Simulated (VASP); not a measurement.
# La2Ta in VASP: notebook

Runs on La2Ta. Level: PBE. Tasks: single point, relaxation of cell and atoms.

Program: VASP 6.6.1. These are calculated values, not measurements. Logs are shortened: lines on timing, memory, paths and dates and some standing lists are left out, and cuts for length are marked.

## (1) The cell of the first run

The structure is hexagonal, space group P-6m2 (No. 187). Conventional cell: a = 5.406 Å, b = 5.406 Å, c = 3.308 Å, α = 90.00°, β = 90.00°, γ = 120.00°. La (site symmetry -6m2) has 3 Ta at 3.12 Å and 8 La at 3.31 to 3.53 Å within 4.1 Å. Within 4.3 Å of La (site symmetry -6m2) lie 8 La at 3.31 to 3.53 Å and 6 Ta at 3.53 Å. Ta (site symmetry -6m2) has 9 La at 3.12 to 3.53 Å and 2 Ta at 3.31 Å within 4.1 Å.

The cell was generated, and may not be a known phase.

## (2) Single point, PBE

Contents of INCAR:

```
SYSTEM = La2Ta
PREC = Accurate ; ENCUT = 520
EDIFF = 1E-6 ; ISMEAR = 0
SIGMA = 0.2 ; LREAL = .False.
LASPH = .True. ; NELM = 100
ALGO = Normal ; ISIF = 2
LWAVE = .False. ; LCHARG = .True.
GGA = PE ; LELF = .True.
LVHAR = .True. ; NBANDS = 24
```

Contents of KPOINTS:

```
Automatic mesh
0
Gamma
  4 4 6
  0 0 0
```

Contents of POSCAR:

```
La2Ta
1.0
    5.4064950400      0.0000000000      0.0000000000
   -2.7032475200      4.6821620500      0.0000000000
    0.0000000000      0.0000000000      3.3076269800
La Ta
2 1
Direct
    0.0000000000      0.0000000000      0.5000000000
    0.3333333333      0.6666666667      0.0000000000
    0.6666666667      0.3333333333      0.5000000000
```

Potentials or basis: VASP PAW PBE potentials, release 64 (La, Ta_pv).

Command:

```bash
$ cat potpaw_PBE.64/La/POTCAR potpaw_PBE.64/Ta_pv/POTCAR > POTCAR
$ mpirun -np 1 vasp_std > vasp.out
```

OUTCAR:

```text
SYSTEM = La2Ta
   PREC = Accurate
   ENCUT = 520
   EDIFF = 1E-6
   ISMEAR = 0
   LREAL = .False.
   LASPH = .True.
   NELM = 100
   ISIF = 2
   GGA = PE

 ion  position               nearest neighbor table
   1  0.000  0.000  0.500-   3 3.12   3 3.12   3 3.12   2 3.53   2 3.53   2 3.53   2 3.53   2 3.53
                             2 3.53
   2  0.333  0.667  0.000-   3 3.53   3 3.53   3 3.53   3 3.53   1 3.53   1 3.53   1 3.53   1 3.53
                             1 3.53   1 3.53   3 3.53   3 3.53
   3  0.667  0.333  0.500-   1 3.12   1 3.12   1 3.12   2 3.53   2 3.53   2 3.53   2 3.53   2 3.53
                             2 3.53

  LATTYP: Found a hexagonal cell.
 ALAT       =     5.4064950400
 C/A-ratio  =     0.6117876657

  Lattice vectors:

 A1 = (   5.4064950400,   0.0000000000,   0.0000000000)
 A2 = (  -2.7032475200,   4.6821620500,   0.0000000000)
 A3 = (   0.0000000000,   0.0000000000,   3.3076269800)

Analysis of symmetry for initial positions (statically):
=====================================================================
 Subroutine PRICEL returns:
 Original cell was already a primitive cell.

 Routine SETGRP: Setting up the symmetry group for a
 hexagonal supercell.

 Subroutine GETGRP returns: Found 12 space group operations
 (whereof 12 operations were pure point group operations)
 out of a pool of 24 trial point group operations.

The static configuration has the point symmetry D_3h.

Analysis of symmetry for dynamics (positions and initial velocities):
=====================================================================
 Subroutine PRICEL returns:
 Original cell was already a primitive cell.

 Routine SETGRP: Setting up the symmetry group for a
 hexagonal supercell.

 Subroutine GETGRP returns: Found 12 space group operations
 (whereof 12 operations were pure point group operations)
 out of a pool of 24 trial point group operations.

The dynamic configuration has the point symmetry D_3h.

 Subroutine INISYM returns: Found 12 space group operations
 (whereof 12 operations are pure point group operations),
 and found     1 'primitive' translations

----------------------------------------------------------------------------------------

                                     Primitive cell

  volume of cell :      83.7296

  direct lattice vectors                    reciprocal lattice vectors
     5.406495040  0.000000000  0.000000000     0.184962715  0.106788273  0.000000000
    -2.703247520  4.682162050  0.000000000     0.000000000  0.213576546  0.000000000
     0.000000000  0.000000000  3.307626980     0.000000000  0.000000000  0.302331553

  length of vectors
     5.406495040  5.406495040  3.307626980     0.213576546  0.213576546  0.302331553

  position of ions in fractional coordinates (direct lattice)
     0.000000000  0.000000000  0.500000000
     0.333333333  0.666666667  0.000000000
     0.666666667  0.333333333  0.500000000

  ion indices of the primitive-cell ions
   primitive index   ion index
                 1           1
                 2           2
                 3           3

----------------------------------------------------------------------------------------

 KPOINTS: Automatic mesh

Automatic generation of k-mesh.
 Grid dimensions read from file:
 generate k-points for:    4    4    6

 Generating k-lattice:

  Cartesian coordinates                     Fractional coordinates (reciprocal lattice)
     0.046240679  0.026697068  0.000000000     0.250000000  0.000000000  0.000000000
     0.000000000  0.053394137  0.000000000     0.000000000  0.250000000  0.000000000
     0.000000000  0.000000000  0.050388592     0.000000000  0.000000000  0.166666667

  Length of vectors
     0.053394137  0.053394137  0.050388592

  Shift w.r.t. Gamma in fractional coordinates (k-lattice)
     0.000000000  0.000000000  0.000000000

 Subroutine IBZKPT returns following result:
 ===========================================

 Found     16 irreducible k-points:

 Following reciprocal coordinates:
            Coordinates               Weight
  0.000000  0.000000  0.000000      1.000000
  0.250000 -0.000000  0.000000      6.000000
  0.500000 -0.000000  0.000000      3.000000
  0.250000  0.250000  0.000000      6.000000
  0.000000  0.000000  0.166667      2.000000
  0.250000 -0.000000  0.166667     12.000000
[... 8 lines left out ...]
  0.500000 -0.000000  0.500000      3.000000
  0.250000  0.250000  0.500000      6.000000
   k-points           NKPTS =     16   k-points in BZ     NKDIM =     16   number of bands    NBANDS=     24
   number of dos      NEDOS =    301   number of ions     NIONS =      3
   total plane-waves  NPLWV =  44800
   dimension x,y,z NGX =    40 NGY =   40 NGZ =   28
   dimension x,y,z NGXF=    80 NGYF=   80 NGZF=   56
   ions per type =               2   1
   NGX,Y,Z   is equivalent  to a cutoff of  12.30, 12.30, 14.07 a.u.
   NGXF,Y,Z  is equivalent  to a cutoff of  24.60, 24.60, 28.15 a.u.
 SYSTEM =  La2Ta
   PREC   = accura    normal or accurate (medium, high low for compatibility)
   ISTART =      0    job   : 0-new  1-cont  2-samecut
   ICHARG =      2    charge: 1-file 2-atom 10-const
   ISPIN  =      1    spin polarized calculation?
   LNONCOLLINEAR =      F non collinear calculations
   LSORBIT =      F    spin-orbit coupling
   LASPH  =      T    aspherical Exc in radial PAW
   ENCUT  =  520.0 eV  38.22 Ry    6.18 a.u.  10.05 10.05  6.15*2*pi/ulx,y,z
   NELM   =    100;   NELMIN=  2; NELMDL= -5     # of ELM steps
   EDIFF  = 0.1E-05   stopping-criterion for ELM
   LREAL  =      F    real-space projection
   EDIFFG = 0.1E-04   stopping-criterion for IOM
   NSW    =      0    number of steps for IOM
   IBRION =     -1    ionic relax: 0-MD 1-quasi-New 2-CG
   NFREE  =      0    steps in history (QN), initial steepest desc. (CG)
   ISIF   =      2    stress and relaxation
   ISYM   =      2    0-nonsym 1-usesym 2-fastsym
   POTIM  = 0.5000    time-step for ionic-motion
   TEBEG  =    0.0;   TEEND  =   0.0 temperature during run
   PSTRESS=    0.0 pullay stress
   NELECT =      33.0000    total number of electrons
   NUPDOWN=      -1.0000    fix difference up-down
   EMIN   =  10.00;   EMAX   =-10.00  energy-range for DOS
   EFERMI =   0.00;   METHOD = LEGACY
   ISMEAR =     0;   SIGMA  =   0.20  broadening in eV -4-tet -1-fermi 0-gaus
   EFERMI_NEDOS =   21; number of points for ismear=-14 and -15
   IALGO  =     38    algorithm
   IMIX   =      4    mixing-type and parameters
     AMIX     =   0.40;   BMIX     =  1.00
     AMIX_MAG =   1.60;   BMIX_MAG =  1.00
  volume/ion in A,a.u.               =      27.91       188.34
  Fermi-wavevector in a.u.,A,eV,Ry     =   1.200291  2.268221 19.601893  1.440699
  Thomas-Fermi vector in A             =   2.336131
   LORBIT       =      0    0 simple, 1 ext, 2 COOP (PROOUT), +10 PAW based schemes
   GGA     = PE    functional components
   LHFCALC =     F    Hartree Fock is set to
   AEXX    =    0.0000 exact exchange contribution
   IVDW    =     0    specifies the selected vdW correction
   LEPSILON=     F    determine dielectric tensor
   LRPA    =     F    only Hartree local field effects (RPA)
 non-spin polarized calculation
 Gauss-broadening in eV      SIGMA  =   0.20
  energy-cutoff  :      520.00
  volume of cell :       83.73
 maximum number of plane-waves:      2272
   NGX = 21   NGY = 21   NGZ = 13

 number of electron      32.9999999 magnetization

 Free energy of the ion-electron system (eV)
  ---------------------------------------------------
  ext. energy  EPLUGINS =         0.00000000
  ---------------------------------------------------
  free energy    TOTEN  =       -20.05690265 eV

  energy without entropy =      -19.96888635  energy(sigma->0) =      -20.01289450

 E-fermi :   8.2538     XC(G=0): -10.6758

 val. band max:        8.2515789582   @ k =   0.0000   0.0000   0.1667
 cond. band min:       8.3119743479   @ k =   0.5000  -0.0000   0.0000
 fundamental gap:      0.0603953896
 Fermi energy:         8.2537893190

 k-point     1 :       0.0000    0.0000    0.0000
  band No.  band energies     occupation
      1     -26.1734      2.00000
      2     -26.1734      2.00000
      3     -26.0482      2.00000
      4     -24.2493      2.00000
      5     -23.8573      2.00000
      6      -8.5248      2.00000
[... 16 lines left out ...]
     23      10.1234      0.00000
     24      10.5388      0.00000

 k-point     2 :       0.2500   -0.0000    0.0000
  band No.  band energies     occupation
      1     -26.1824      2.00000
      2     -26.1737      2.00000
      3     -26.0482      2.00000
      4     -24.1918      2.00000
      5     -23.9053      2.00000
      6      -8.5773      2.00000
[... 16 lines left out ...]
     23      10.2392      0.00000
     24      10.3998      0.00000

 k-point     3 :       0.5000   -0.0000    0.0000
  band No.  band energies     occupation
      1     -26.1911      2.00000
      2     -26.1740      2.00000
      3     -26.0481      2.00000
      4     -24.1082      2.00000
      5     -23.9797      2.00000
      6      -8.6242      2.00000
[... 16 lines left out ...]
     23      10.3979      0.00000
     24      10.5942      0.00000

 k-point     4 :       0.2500    0.2500    0.0000
  band No.  band energies     occupation
      1     -26.1884      2.00000
      2     -26.1766      2.00000
      3     -26.0481      2.00000
      4     -24.1128      2.00000
      5     -23.9751      2.00000
      6      -8.7233      2.00000
[... 16 lines left out ...]
     23      10.3853      0.00000
     24      10.4933      0.00000

 k-point     5 :       0.0000    0.0000    0.1667
  band No.  band energies     occupation
      1     -26.1688      2.00000
      2     -26.1688      2.00000
      3     -26.0945      2.00000
      4     -24.1645      2.00000
      5     -23.8188      2.00000
      6      -8.3918      2.00000
[... 235 lines left out ...]
 k-point    14 :       0.2500   -0.0000    0.5000
  band No.  band energies     occupation
      1     -26.2299      2.00000
      2     -26.1611      2.00000
      3     -26.1553      2.00000
      4     -23.8266      2.00000
      5     -23.7619      2.00000
      6      -9.0006      2.00000
[... 16 lines left out ...]
     23      10.3831      0.00000
     24      10.6705      0.00000

 k-point    15 :       0.5000   -0.0000    0.5000
  band No.  band energies     occupation
      1     -26.2291      2.00000
      2     -26.1670      2.00000
      3     -26.1556      2.00000
      4     -23.8270      2.00000
      5     -23.7524      2.00000
      6      -9.0817      2.00000
[... 16 lines left out ...]
     23      10.4815      0.00000
     24      10.6208      0.00000

 k-point    16 :       0.2500    0.2500    0.5000
  band No.  band energies     occupation
      1     -26.2291      2.00000
      2     -26.1666      2.00000
      3     -26.1560      2.00000
      4     -23.8270      2.00000
      5     -23.7524      2.00000
      6      -9.0739      2.00000
[... 16 lines left out ...]
     23      10.5346      0.00000
     24      10.5978      0.00000

------------------------ aborting loop because EDIFF is reached ----------------------------------------

  FORCE on cell =-STRESS in cart. coord.  units (eV):
  Direction    XX          YY          ZZ          XY          YZ          ZX
  --------------------------------------------------------------------------------------
  -------------------------------------------------------------------------------------
  Total        0.0062304      0.0062304      0.3483149      0.0000000      0.0000000      0.0000000
  in kB        0.1192191      0.1192191      6.6650576      0.0000000      0.0000000      0.0000000
  external PRESSURE =       2.3011652 kB  Pullay stress =       0.0000000 kB

 VOLUME and BASIS-vectors are now :
 -----------------------------------------------------------------------------
  energy-cutoff  :      520.00
  volume of cell :       83.73
      direct lattice vectors                 reciprocal lattice vectors
     5.406495040  0.000000000  0.000000000     0.184962715  0.106788273  0.000000000
    -2.703247520  4.682162050  0.000000000     0.000000000  0.213576546  0.000000000
     0.000000000  0.000000000  3.307626980     0.000000000  0.000000000  0.302331553

 POSITION                                       TOTAL-FORCE (eV/Angst)
 -----------------------------------------------------------------------------------
      0.00000      0.00000      1.65381        -0.000000      0.000000      0.000000
     -0.00000      3.12144      0.00000        -0.000000      0.000000      0.000000
      2.70325      1.56072      1.65381         0.000000     -0.000000      0.000000
 -----------------------------------------------------------------------------------
    total drift:                                0.000000     -0.000000      0.000000

  FREE ENERGIE OF THE ION-ELECTRON SYSTEM (eV)
  ---------------------------------------------------
  free  energy   TOTEN  =       -20.0569026530 eV

  energy  without entropy=      -19.9688863549  energy(sigma->0) =      -20.01289450
```

It took 30 s on 1 thread of Intel Xeon Platinum 8488C (Sapphire Rapids), shared host; peak memory 0.22 GiB.

What came out:

```yaml
Free_energy: -20.0569 eV
Pressure: 0.2 GPa
Band_gap_on_the_k_mesh: zero (an odd number of electrons rules out a gap without spin polarisation)
```

Caveat: spin-orbit coupling is left out, which moves the levels of the heavy elements.

## (3) Relaxation of cell and atoms, PBE

Contents of INCAR:

```
SYSTEM = La2Ta
PREC = Accurate ; ENCUT = 600
EDIFF = 1E-6 ; ISMEAR = 0
SIGMA = 0.2 ; LREAL = .False.
LASPH = .True. ; NELM = 60
ALGO = Normal ; ISIF = 3
LWAVE = .False. ; LCHARG = .False.
GGA = PE ; IBRION = 2
NSW = 36 ; EDIFFG = -0.08
```

Contents of KPOINTS:

```
regular mesh
0
Gamma
  4 4 6
  0 0 0
```

Contents of POSCAR:

```
La2Ta
1.0
    5.4064950400      0.0000000000      0.0000000000
   -2.7032475200      4.6821620500      0.0000000000
    0.0000000000      0.0000000000      3.3076269800
La Ta
2 1
Direct
    0.0000000000      0.0000000000      0.5000000000
    0.3333333300      0.6666666700      0.0000000000
    0.6666666700      0.3333333300      0.5000000000
```

Potentials or basis: VASP PAW PBE potentials, release 64 (La, Ta_pv).

Command:

```bash
$ cat potpaw_PBE.64/La/POTCAR potpaw_PBE.64/Ta_pv/POTCAR > POTCAR
$ mpirun -np 1 vasp_std > vasp.out
```

Run time: 50 s. Hardware: 1 thread of Intel Xeon Platinum 8488C (Sapphire Rapids), shared host; peak memory 0.27 GiB.

Results (log left out):

```
Free energy                           : -20.0600 eV
Relaxed volume                        : 28.09 Å³/atom
Relaxed cell                          : a = 5.408 Å, b = 5.408 Å, c = 3.327 Å, α = 90.00°, β = 90.00°, γ = 120.00°
Space group after relaxing (to 0.1 Å) : P-6m2 (No. 187)
Energy gained by relaxing             : 0.5 meV/atom
Ionic steps                           : 2
Pressure after relaxing               : 0.0 GPa
Band gap on the k mesh                : zero (an odd number of electrons rules out a gap without spin polarisation)
```

Stress tensor (GPa, compression positive):
```
-0.20  0.00  0.00
 0.00 -0.20  0.00
 0.00  0.00  0.29
```

The path:
```csv
step,energy change (eV),largest force (eV/Å),pressure (GPa),volume (Å³)
1,0.0000,0.0000,0.25,83.73
2,-0.0014,0.0000,-0.04,84.26
```

Final structure:
```xyz
3
Lattice="5.4080 0.0000 0.0000 -2.7040 4.6834 0.0000 0.0000 0.0000 3.3267" Properties=species:S:1:pos:R:3 pbc="T T T"
La    0.0000    0.0000    1.6633
La    0.0000    3.1223    0.0000
Ta    2.7040    1.5611    1.6633
```

Levels at points of the mesh, in eV from the Fermi level:
| k point | band 14 | band 15 | band 16 | band 17 | band 18 | band 19 | band 20 |
| --- | --- | --- | --- | --- | --- | --- | --- |
| (0.00, 0.00, 0.00) | -0.28 | -0.28 | -0.09 | 0.66 | 0.66 | 0.99 | 1.43 |
| (0.50, 0.00, 0.00) | -1.18 | -0.61 | -0.57 | -0.40 | 0.08 | 1.12 | 1.25 |
| (0.00, 0.00, 0.50) | -1.65 | -1.65 | -1.63 | -0.28 | 1.35 | 1.35 | 1.49 |
| (0.50, 0.00, 0.50) | -1.46 | -1.34 | -0.58 | -0.16 | 0.56 | 1.26 | 1.38 |

Caveat: spin-orbit coupling is left out, which moves the levels of the heavy elements.

## (4) Single point, PBE

This run uses another cell than the first one, of 28.14 Å³/atom.

Contents of INCAR:

```
PREC     = Accurate       # precision mode
ENCUT    = 520            # plane-wave cutoff, eV
EDIFF    = 1E-6           # SCF threshold, eV
ISMEAR   = 0              # smearing method
SIGMA    = 0.1            # smearing width, eV
LREAL    = F              # projectors in reciprocal space
LASPH    = T              # aspherical terms in the spheres
NELM     = 100            # most SCF steps
ALGO     = Fast           # electronic algorithm
ISIF     = 2              # what is computed and relaxed
LWAVE    = F              # write WAVECAR
LCHARG   = F              # write CHGCAR
GGA      = PE             # functional
NBANDS   = 24             # bands
```

Contents of KPOINTS:

```
regular mesh
0
Gamma
  12 12 10
```

Contents of POSCAR:

```
La2Ta
1.0
    5.3562461682      0.0000000000      0.0000000000
   -2.6781230841      4.6386452506      0.0000000000
    0.0000000000      0.0000000000      3.3979029117
La Ta
2 1
Direct
    0.0000000000      0.0000000000      0.5000000000
    0.3333333333      0.6666666667      0.0000000000
    0.6666666667      0.3333333333      0.5000000000
```

Command:

```bash
$ cat potpaw_PBE.64/La/POTCAR potpaw_PBE.64/Ta_pv/POTCAR > POTCAR
$ mpirun -np 1 vasp_std > vasp.out
```

Wall time 6.3 min (1 thread of Intel Xeon Platinum 8488C (Sapphire Rapids), shared host); peak memory 0.41 GiB.

The run converged. Its results:

```
Free energy            : -20.0281 eV
Pressure               : 0.0 GPa
Band gap on the k mesh : zero (an odd number of electrons rules out a gap without spin polarisation)
```

Stress tensor (GPa, compression positive):
```
-0.01  0.00  0.00
 0.00 -0.01  0.00
 0.00  0.00  0.10
```

Levels at points of the mesh, in eV from the Fermi level:
| k point | band 14 | band 15 | band 16 | band 17 | band 18 | band 19 | band 20 | band 21 |
| --- | --- | --- | --- | --- | --- | --- | --- | --- |
| (0.00, 0.00, 0.00) | -0.26 | -0.26 | 0.02 | 0.73 | 0.73 | 1.14 | 1.24 | 1.26 |
| (0.50, 0.00, 0.00) | -1.17 | -0.60 | -0.53 | -0.33 | 0.19 | 1.00 | 1.50 | 1.97 |
| (0.00, 0.00, 0.50) | -1.69 | -1.63 | -1.63 | -0.34 | 1.49 | 1.49 | 1.50 | 2.38 |
| (0.50, 0.00, 0.50) | -1.39 | -1.34 | -0.63 | -0.11 | 0.63 | 1.29 | 1.42 | 1.69 |

Caveat: spin-orbit coupling is left out, which moves the levels of the heavy elements.

(Part 1 of 2 ends here.)

The gap in the log of VASP goes by the Fermi energy; the results here count the filled bands.